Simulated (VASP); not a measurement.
# Te (P3_121) in VASP: single point with RPBE

Aim: the single point of Te with RPBE.

Everything below comes from runs of VASP 6.6.1. Logs are shortened: lines on timing, memory, paths and dates and some standing lists are left out, and cuts for length are marked.

## Step 1: The cell of the first run

The structure is trigonal, space group P3_121 (No. 152). Conventional cell: a = 6.506 Å, b = 6.506 Å, c = 5.760 Å, α = 90.00°, β = 90.00°, γ = 120.00°. Within 3.6 Å of Te (site symmetry 2) lie 2 Te at 2.77 Å.

## Step 2: Single point, RPBE

The input, INCAR:

```
SYSTEM = Te
PREC     = Accurate       ! precision mode
ENCUT    = 500            ! plane-wave cutoff, eV
EDIFF    = 1E-6           ! SCF threshold, eV
ISMEAR   = -1             ! smearing method
SIGMA    = 0.1            ! smearing width, eV
LREAL    = .False.        ! projectors in reciprocal space
LASPH    = .True.         ! aspherical terms in the spheres
NELM     = 120            ! most SCF steps
ALGO     = Normal         ! electronic algorithm
ISIF     = 2              ! what is computed and relaxed
LWAVE    = .False.        ! write WAVECAR
LCHARG   = .False.        ! write CHGCAR
GGA      = RP             ! functional
NBANDS   = 16             ! bands
GGA_COMPAT= .False.
```

The input, KPOINTS:

```
regular mesh
0
Gamma
  7 7 4
  0 0 0
```

The input, POSCAR:

```
Te
1.0
    6.5061937162      0.0000000000      0.0000000000
   -3.2530968581      5.6345290402      0.0000000000
    0.0000000000      0.0000000000      5.7595711055
Te
3
Direct
    0.1768757494      0.0000000000      0.3333333333
    0.0000000000      0.1768757494      0.6666666667
    0.8231242506      0.8231242506      0.0000000000
```

Potentials or basis: VASP PAW PBE potentials, release 64 (Te).

Command:

```sh
> cat potpaw_PBE.64/Te/POTCAR > POTCAR
> mpirun -np 1 vasp_std > vasp.out
```

OUTCAR:

```text
SYSTEM = Te
   PREC = Accurate
   ENCUT = 500
   EDIFF = 1E-6
   ISMEAR = -1
   LREAL = .False.
   LASPH = .True.
   NELM = 120
   ISIF = 2
   GGA = RP

 ion  position               nearest neighbor table
   1  0.177  0.000  0.333-   3 2.77   2 2.77
   2  0.000  0.177  0.667-   3 2.77   1 2.77
   3  0.823  0.823  0.000-   1 2.77   2 2.77

  LATTYP: Found a hexagonal cell.
 ALAT       =     6.5061937162
 C/A-ratio  =     0.8852443313

  Lattice vectors:

 A1 = (   6.5061937162,   0.0000000000,   0.0000000000)
 A2 = (  -3.2530968581,   5.6345290402,   0.0000000000)
 A3 = (   0.0000000000,   0.0000000000,   5.7595711055)

Analysis of symmetry for initial positions (statically):
=====================================================================
 Subroutine PRICEL returns:
 Original cell was already a primitive cell.

 Routine SETGRP: Setting up the symmetry group for a
 hexagonal supercell.

 Subroutine GETGRP returns: Found  6 space group operations
 (whereof  2 operations were pure point group operations)
 out of a pool of 24 trial point group operations.

The static configuration has the point symmetry C_2 .
 The point group associated with its full space group is D_3 .

Analysis of symmetry for dynamics (positions and initial velocities):
=====================================================================
 Subroutine PRICEL returns:
 Original cell was already a primitive cell.

 Routine SETGRP: Setting up the symmetry group for a
 hexagonal supercell.

 Subroutine GETGRP returns: Found  6 space group operations
 (whereof  2 operations were pure point group operations)
 out of a pool of 24 trial point group operations.

The dynamic configuration has the point symmetry C_2 .
 The point group associated with its full space group is D_3 .

 Subroutine INISYM returns: Found  6 space group operations
 (whereof  2 operations are pure point group operations),
 and found     1 'primitive' translations

----------------------------------------------------------------------------------------

                                     Primitive cell

  volume of cell :     211.1421

  direct lattice vectors                    reciprocal lattice vectors
     6.506193716  0.000000000  0.000000000     0.153699697  0.088738561  0.000000000
    -3.253096858  5.634529040  0.000000000     0.000000000  0.177477122  0.000000000
     0.000000000  0.000000000  5.759571106     0.000000000  0.000000000  0.173624039

  length of vectors
     6.506193716  6.506193716  5.759571106     0.177477122  0.177477122  0.173624039

  position of ions in fractional coordinates (direct lattice)
     0.176875749  0.000000000  0.333333333
     0.000000000  0.176875749  0.666666667
     0.823124251  0.823124251  0.000000000

  ion indices of the primitive-cell ions
   primitive index   ion index
                 1           1
                 2           2
                 3           3

----------------------------------------------------------------------------------------

 KPOINTS: regular mesh

Automatic generation of k-mesh.
 Grid dimensions read from file:
 generate k-points for:    7    7    4

 Generating k-lattice:

  Cartesian coordinates                     Fractional coordinates (reciprocal lattice)
     0.021957100  0.012676937  0.000000000     0.142857143  0.000000000  0.000000000
     0.000000000  0.025353875  0.000000000     0.000000000  0.142857143  0.000000000
     0.000000000  0.000000000  0.043406010     0.000000000  0.000000000  0.250000000

  Length of vectors
     0.025353875  0.025353875  0.043406010

  Shift w.r.t. Gamma in fractional coordinates (k-lattice)
     0.000000000  0.000000000  0.000000000

 Subroutine IBZKPT returns following result:
 ===========================================

 Found     28 irreducible k-points:

 Following reciprocal coordinates:
            Coordinates               Weight
  0.000000  0.000000  0.000000      1.000000
  0.142857 -0.000000  0.000000      6.000000
  0.285714 -0.000000  0.000000      6.000000
  0.428571  0.000000  0.000000      6.000000
  0.142857  0.142857  0.000000      6.000000
  0.285714  0.142857  0.000000     12.000000
[... 16 lines left out ...]
  0.285714 -0.000000  0.500000      6.000000
  0.428571  0.000000  0.500000      6.000000
 [... further k-points ...]
   k-points           NKPTS =     28   k-points in BZ     NKDIM =     28   number of bands    NBANDS=     16
   number of dos      NEDOS =    301   number of ions     NIONS =      3
   total plane-waves  NPLWV =  96768
   dimension x,y,z NGX =    48 NGY =   48 NGZ =   42
   dimension x,y,z NGXF=    96 NGYF=   96 NGZF=   84
   ions per type =               3
   NGX,Y,Z   is equivalent  to a cutoff of  12.26, 12.26, 12.12 a.u.
   NGXF,Y,Z  is equivalent  to a cutoff of  24.53, 24.53, 24.25 a.u.
 SYSTEM =  Te
   PREC   = accura    normal or accurate (medium, high low for compatibility)
   ISTART =      0    job   : 0-new  1-cont  2-samecut
   ICHARG =      2    charge: 1-file 2-atom 10-const
   ISPIN  =      1    spin polarized calculation?
   LNONCOLLINEAR =      F non collinear calculations
   LSORBIT =      F    spin-orbit coupling
   LASPH  =      T    aspherical Exc in radial PAW
   ENCUT  =  500.0 eV  36.75 Ry    6.06 a.u.  11.86 11.86 10.50*2*pi/ulx,y,z
   NELM   =    120;   NELMIN=  2; NELMDL= -5     # of ELM steps
   EDIFF  = 0.1E-05   stopping-criterion for ELM
   LREAL  =      F    real-space projection
   EDIFFG = 0.1E-04   stopping-criterion for IOM
   NSW    =      0    number of steps for IOM
   IBRION =     -1    ionic relax: 0-MD 1-quasi-New 2-CG
   NFREE  =      0    steps in history (QN), initial steepest desc. (CG)
   ISIF   =      2    stress and relaxation
   ISYM   =      2    0-nonsym 1-usesym 2-fastsym
   POTIM  = 0.5000    time-step for ionic-motion
   TEBEG  =    0.0;   TEEND  =   0.0 temperature during run
   PSTRESS=    0.0 pullay stress
   NELECT =      18.0000    total number of electrons
   NUPDOWN=      -1.0000    fix difference up-down
   EMIN   =  10.00;   EMAX   =-10.00  energy-range for DOS
   EFERMI =   0.00;   METHOD = LEGACY
   ISMEAR =    -1;   SIGMA  =   0.10  broadening in eV -4-tet -1-fermi 0-gaus
   EFERMI_NEDOS =   21; number of points for ismear=-14 and -15
   IALGO  =     38    algorithm
   IMIX   =      4    mixing-type and parameters
     AMIX     =   0.40;   BMIX     =  1.00
     AMIX_MAG =   1.60;   BMIX_MAG =  1.00
  volume/ion in A,a.u.               =      70.38       474.95
  Fermi-wavevector in a.u.,A,eV,Ry     =   0.720511  1.361569  7.063280  0.519136
  Thomas-Fermi vector in A             =   1.809982
   LORBIT       =      0    0 simple, 1 ext, 2 COOP (PROOUT), +10 PAW based schemes
   GGA     = RP    functional components
   LHFCALC =     F    Hartree Fock is set to
   AEXX    =    0.0000 exact exchange contribution
   IVDW    =     0    specifies the selected vdW correction
   LEPSILON=     F    determine dielectric tensor
   LRPA    =     F    only Hartree local field effects (RPA)
 non-spin polarized calculation
  energy-cutoff  :      500.00
  volume of cell :      211.14
 maximum number of plane-waves:      5386
 NGX is ok and might be reduce to    48

 number of electron      17.9999997 magnetization

 Free energy of the ion-electron system (eV)
  ---------------------------------------------------
  ext. energy  EPLUGINS =         0.00000000
  ---------------------------------------------------
  free energy    TOTEN  =        -8.48382438 eV

  energy without entropy =       -8.48331001  energy(sigma->0) =       -8.48356719

 E-fermi :   0.5443     XC(G=0):  -5.5659

 val. band max:       -0.3004565972   @ k =   0.2857   0.2857   0.2500
 cond. band min:       1.2523569298   @ k =   0.2857   0.2857   0.5000
 fundamental gap:      1.5528135270
 Fermi energy:         0.5443373327

 k-point     1 :       0.0000    0.0000    0.0000
  band No.  band energies     occupation
      1     -12.3546      2.00000
      2      -9.5783      2.00000
      3      -9.5783      2.00000
      4      -3.2051      2.00000
      5      -3.2051      2.00000
      6      -2.2800      2.00000
[... 8 lines left out ...]
     15       5.9156      0.00000
     16       6.5711      0.00000

 k-point     2 :       0.1429   -0.0000    0.0000
  band No.  band energies     occupation
      1     -12.3510      2.00000
      2      -9.5848      2.00000
      3      -9.5793      2.00000
      4      -3.2240      2.00000
      5      -3.2175      2.00000
      6      -2.2490      2.00000
[... 8 lines left out ...]
     15       5.9953      0.00000
     16       6.5962      0.00000

 k-point     3 :       0.2857   -0.0000    0.0000
  band No.  band energies     occupation
      1     -12.3425      2.00000
      2      -9.5995      2.00000
      3      -9.5817      2.00000
      4      -3.2630      2.00000
      5      -3.2437      2.00000
      6      -2.1702      2.00000
[... 8 lines left out ...]
     15       6.1468      0.00000
     16       6.6231      0.00000

 k-point     4 :       0.4286    0.0000    0.0000
  band No.  band energies     occupation
      1     -12.3357      2.00000
      2      -9.6114      2.00000
      3      -9.5835      2.00000
      4      -3.2912      2.00000
      5      -3.2632      2.00000
      6      -2.0902      2.00000
[... 8 lines left out ...]
     15       5.9258      0.00000
     16       6.4431      0.00000
[... 324 lines left out ...]
 k-point    22 :       0.1429   -0.0000    0.5000
  band No.  band energies     occupation
      1     -11.5322      2.00000
      2     -11.5310      2.00000
      3      -8.3176      2.00000
      4      -3.8663      2.00000
      5      -2.8851      2.00000
      6      -2.8806      2.00000
[... 8 lines left out ...]
     15       6.1899      0.00000
     16       6.3475      0.00000

 k-point    23 :       0.2857   -0.0000    0.5000
  band No.  band energies     occupation
      1     -11.5279      2.00000
      2     -11.5237      2.00000
      3      -8.3432      2.00000
      4      -3.8962      2.00000
      5      -2.9383      2.00000
      6      -2.9222      2.00000
[... 8 lines left out ...]
     15       6.0908      0.00000
     16       6.3316      0.00000

 k-point    24 :       0.4286    0.0000    0.5000
  band No.  band energies     occupation
      1     -11.5245      2.00000
      2     -11.5179      2.00000
      3      -8.3636      2.00000
      4      -3.9204      2.00000
      5      -2.9795      2.00000
      6      -2.9537      2.00000
[... 8 lines left out ...]
     15       6.0657      0.00000
     16       6.3129      0.00000

 [... further k-points ...]

------------------------ aborting loop because EDIFF is reached ----------------------------------------

  FORCE on cell =-STRESS in cart. coord.  units (eV):
  Direction    XX          YY          ZZ          XY          YZ          ZX
  --------------------------------------------------------------------------------------
  -------------------------------------------------------------------------------------
  Total        0.0282475      0.0282475     -0.0120630      0.0000000     -0.0000000      0.0000000
  in kB        0.2143465      0.2143465     -0.0915355      0.0000000     -0.0000000      0.0000000
  external PRESSURE =       0.1123859 kB  Pullay stress =       0.0000000 kB

 VOLUME and BASIS-vectors are now :
 -----------------------------------------------------------------------------
  energy-cutoff  :      500.00
  volume of cell :      211.14
      direct lattice vectors                 reciprocal lattice vectors
     6.506193716  0.000000000  0.000000000     0.153699697  0.088738561  0.000000000
    -3.253096858  5.634529040  0.000000000     0.000000000  0.177477122  0.000000000
     0.000000000  0.000000000  5.759571106     0.000000000  0.000000000  0.173624039

 POSITION                                       TOTAL-FORCE (eV/Angst)
 -----------------------------------------------------------------------------------
      1.15079      0.00000      1.91986         0.012686     -0.000000     -0.000000
     -0.57539      0.99661      3.83971        -0.006343      0.010986      0.000000
      2.67770      4.63792      0.00000        -0.006343     -0.010986     -0.000000
 -----------------------------------------------------------------------------------
    total drift:                               -0.000000     -0.000000      0.000000

  FREE ENERGIE OF THE ION-ELECTRON SYSTEM (eV)
  ---------------------------------------------------
  free  energy   TOTEN  =        -8.4838243800 eV

  energy  without entropy=       -8.4833100078  energy(sigma->0) =       -8.48356719
```

It took 84 s on 1 thread of Intel Xeon (Emerald Rapids), shared host; peak memory 0.32 GiB.

Results:

```yaml
Free_energy: -8.4838 eV
Pressure: 0.0 GPa
Largest_force: 0.013 eV/Å
Band_gap_on_the_k_mesh: 1.55 eV (least direct gap 1.58 eV)
```

Forces in eV/Å, atoms in the order of the input:
```
Te   0.013  0.000  0.000
Te  -0.006  0.011  0.000
Te  -0.006 -0.011  0.000
```

Levels at points of the mesh, in eV from the valence-band top:
```csv
k point,band 7,band 8,band 9,band 10,band 11,band 12
"(0.00, 0.00, 0.00)",-1.19,-1.19,-0.05,2.34,2.34,2.70
"(0.00, 0.00, 0.50)",-0.31,-0.31,-0.16,1.65,2.04,2.04
```

Caveat: the PAW data sets were made with another functional, which shifts forces and pressure a little; spin-orbit coupling is left out, which moves the levels of the heavy elements; this functional lacks dispersion, which binds layers or chains, so the pressure and a relaxed spacing across them are unreliable. A k mesh can miss the band edges.
